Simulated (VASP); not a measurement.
Runs of VASP 6.6.1 on Hf2Nb. The structure is that of space group Fd-3m (No. 227), or close to it. The cells are those of the table. 

| task | cell | k mesh | cutoff (eV) | gap on the mesh (eV) | pressure (GPa) | relaxed volume (Å³/atom) |
| --- | --- | --- | --- | --- | --- | --- |
| relaxation of cell and atoms | relaxed from a = 5.656 Å, angles 60.0°, 6 atoms | 8 × 8 × 8 | 600 | none | 0.0 | 21.31 |
| single point | a = 5.394 Å, angles 60.0°, 6 atoms | 4 × 4 × 4 | 520 | none | (a) | - |
| relaxation of cell and atoms | relaxed from a = 5.394 Å, angles 60.0°, 6 atoms | 4 × 4 × 4 | 600 | none | -0.2 | 21.32 |
| single point | a = 5.660 Å, angles 60.0°, 6 atoms | 8 × 8 × 8 | 520 | none | -0.3 | - |
| single point | a = 5.656 Å, angles 60.0°, 6 atoms | 4 × 4 × 4 | 520 | none | -0.2 | - |

Alike in all rows: level PBE; potentials or basis VASP PAW PBE potentials, release 64 (Hf_pv, Nb_sv); no spin polarisation; smearing gaussian 0.1 eV.

Fill in the values left out.

(a) 20.3.

Caveats: spin-orbit coupling is left out, which moves the levels of the heavy elements; the cell stands under pressure (at least some runs); the volume moved by over 15 % at a fixed basis, so the end points are rough (at least some runs).

A k mesh can miss the band edges, and the runs leave out spin-orbit coupling on Hf, Nb.

A gap of «none» marks levels without a gap at the run's occupations.

Wall times with 6 atoms in the input: PBE single point (3 runs), 1.9 to 16 min each; PBE cell relaxation (2 runs), 15 to 24 min each. They ran on one MPI rank of Intel Xeon 6975P-C (Granite Rapids). Launch command: `mpirun -np 1 vasp_std > vasp.out`. Each time covers all that its run computed. The hosts were shared with other jobs, which can slow a run.
